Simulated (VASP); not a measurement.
Wanted: the native input for a VASP 6.6.1 run.

```yaml
Task: single point
Functional: LDA
Potentials_or_basis: VASP PAW LDA potentials, release 64 (Au, Li_sv)
Cutoff: 750 eV
k_mesh: 5 × 5 × 5
Occupations: fermi-dirac, width 0.05 eV
Spin: no spin polarisation
Dipole_correction: no
Further_INCAR_settings: ALGO = Normal; EDIFF = 1e-06; NBANDS = 18
```

The structure of Li3Au lies in POSCAR:

```
Li3Au
1.0
    3.6534103937      0.0000000000      0.0000000000
    0.0000000000      3.6534103937      0.0000000000
    0.0000000000      0.0000000000      3.6534103937
Au Li
1 3
Direct
    0.0000000000      0.0000000000      0.0000000000
    0.0000000000      0.5000000000      0.5000000000
    0.5000000000      0.0000000000      0.5000000000
    0.5000000000      0.5000000000      0.0000000000
```

The input as run:

INCAR

```
PREC = Accurate
ENCUT = 750
EDIFF = 1E-6
ISMEAR = -1
SIGMA = 0.05
LREAL = False
LASPH = True
NELM = 120
ALGO = Normal
ISIF = 2
LWAVE = False
LCHARG = False
GGA = CA
NBANDS = 18
GGA_COMPAT = False
```

KPOINTS

```
Automatic mesh
0
Gamma
  5 5 5
```

Potentials or basis: VASP PAW LDA potentials, release 64 (Au, Li_sv).

Run with:

```sh
$ cat potpaw_LDA.64/Au/POTCAR potpaw_LDA.64/Li_sv/POTCAR > POTCAR
$ mpirun -np 1 vasp_std > vasp.out
```

Results of the run:

```yaml
Pressure: 9.9 GPa
Band_gap_on_the_k_mesh: zero (bands 10 and 11 overlap by 2.10 eV)
```

Caveat: the cell stands under pressure; spin-orbit coupling is left out, which moves the levels of the heavy elements.

It took 21 s on 1 thread of AMD EPYC (Zen 3), on a shared host, peak memory 0.15 GiB.
